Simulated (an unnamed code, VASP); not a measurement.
## Two plane-wave programs on Bi2O

File INCAR:

```
PREC = Accurate
ENCUT = 600
EDIFF = 1E-6
ISMEAR = 0
SIGMA = 0.1
LREAL = False
LASPH = True
NELM = 120
ALGO = Normal
ISIF = 2
LWAVE = False
LCHARG = False
GGA = PE
NBANDS = 64
GGA_COMPAT = False
```

File KPOINTS:

```
regular mesh
0
Gamma
  3 3 4
```

File POSCAR:

```
Bi2O
1.0
    6.4886680566      0.0000000000      0.0000000000
   -3.2443340282      5.6193513737      0.0000000000
    0.0000000000      0.0000000000      7.1379109790
Bi O
6 3
Direct
    0.4169000000      0.2659000000      0.1196000000
    0.7341000000      0.1510000000      0.7862666667
    0.8490000000      0.5831000000      0.4529333333
    0.2659000000      0.4169000000      0.8804000000
    0.1510000000      0.7341000000      0.2137333333
    0.5831000000      0.8490000000      0.5470666667
    0.4687000000      0.0000000000      0.6666666667
    0.0000000000      0.4687000000      0.3333333333
    0.5313000000      0.5313000000      0.0000000000
```

Input for the unnamed code:

```yaml
crystal:
  lattice:
    - [6.4886680566, 0.0, 0.0]
    - [-3.2443340282, 5.6193513737, 0.0]
    - [0.0, 0.0, 7.137910979]
  atoms:
    - { symbol: Bi, position: [0.4169, 0.2659, 0.1196] }
    - { symbol: Bi, position: [0.7341, 0.151, 0.7862666667] }
    - { symbol: Bi, position: [0.849, 0.5831, 0.4529333333] }
    - { symbol: Bi, position: [0.2659, 0.4169, 0.8804] }
    - { symbol: Bi, position: [0.151, 0.7341, 0.2137333333] }
    - { symbol: Bi, position: [0.5831, 0.849, 0.5470666667] }
    - { symbol: O, position: [0.4687, 0.0, 0.6666666667] }
    - { symbol: O, position: [0.0, 0.4687, 0.3333333333] }
    - { symbol: O, position: [0.5313, 0.5313, 0.0] }
basis:
  ecutwfc: 420
kpoints:
  mp_grid: { grid: [3, 3, 4] }
hamiltonian:
  xc: pbe
scf:
  occupations: { method: gaussian, width: 0.1 }
  lower_state_search: "off"
output:
  forces: true
  stress: true
  eigenvalues: true
```

Alike in both runs: task single point; functional PBE; k mesh 3 × 3 × 4; occupations gaussian, width 0.1 eV; no spin polarisation.

```csv
,VASP,unnamed code
version,VASP 6.6.1,unnamed code
potentials or method,"VASP PAW PBE potentials, release 64 (Bi_d, O)","scalar-relativistic, plane waves, PAW"
plane-wave cutoff (eV),600,420
valence electrons in the cell,108,108
```

The unnamed code gave:

```
gap on the k mesh at the Fermi level (eV) : none
rms of the force components (eV/Å)        : 12.828
```

Q: Which values does VASP return?

A: gap on the k mesh at the Fermi level (eV): none; rms of the force components (eV/Å): 12.555.

Atom by atom the forces differ by 0.284 eV/Å (rms over components). A gap of «none» marks a metal or a gap that the smearing closes.

The k mesh is coarse, so the values compare programs but aren't converged. Spin-orbit coupling is off throughout.

Cost of the runs:

- unnamed code: 16 s of wall time on 1 thread of an Arm Neoverse V1, started by `dft run input.yaml --threads 1 --pin off --max-ram 2560MiB --backend cpu --events-out ev --progress --plain --runs-dir out`.

Each run was timed once on a shared host, so it is rough. A time includes anything else that the run computed. The unnamed code was a development build.
